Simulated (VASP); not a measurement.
Write the native input for VASP 6.6.1 that does the following.

```
Task                   : single point
Functional             : PBEsol
Potentials or basis    : VASP PAW PBE potentials, release 64 (B, P)
Cutoff                 : 420 eV
k mesh                 : 12 × 12 × 1
Occupations            : gaussian, width 0.04 eV
Spin                   : no spin polarisation
Dipole correction      : yes
Further INCAR settings : ALGO = Normal; EDIFF = 1e-06; NBANDS = 11; NELMDL = -8
```

The structure of BP lies in POSCAR:

```
BP
1.0
    3.1872808106      0.0000000000      0.0000000000
   -1.5936404053      2.7602661510      0.0000000000
    0.0000000000      0.0000000000     21.3200000000
B P
1 1
Direct
    0.3333333333      0.6666666667      0.6527522988
    0.0000000000      0.0000000000      0.6523077301
```

These files were run (other wordings do the same):

INCAR

```
SYSTEM = BP
PREC = Accurate ; ENCUT = 420
EDIFF = 1E-6 ; ISMEAR = 0
SIGMA = 0.04 ; LREAL = .False.
LASPH = .True. ; NELM = 120
ALGO = Normal ; ISIF = 2
LWAVE = .False. ; LCHARG = .False.
LDIPOL = .True. ; IDIPOL = 3
DIPOL = 0.5 0.5 0.653 ; GGA = PS
NBANDS = 11 ; GGA_COMPAT = .False.
NELMDL = -8
```

KPOINTS

```
regular mesh
0
Gamma
  12 12 1
  0 0 0
```

Potentials or basis: VASP PAW PBE potentials, release 64 (B, P).

Run with:

```sh
$ cat potpaw_PBE.64/B/POTCAR potpaw_PBE.64/P/POTCAR > POTCAR
$ mpirun -np 1 vasp_std > vasp.out
```

Results of the run:

```json
{
  "Largest force": "0.025 eV/Å",
  "Band gap on the k mesh": "0.86 eV"
}
```

Caveat: the PAW data sets were made with another functional, which shifts forces and pressure a little.

Wall time 44 s on 1 thread of Intel Xeon 8481C, on a shared host, peak memory 0.26 GiB.
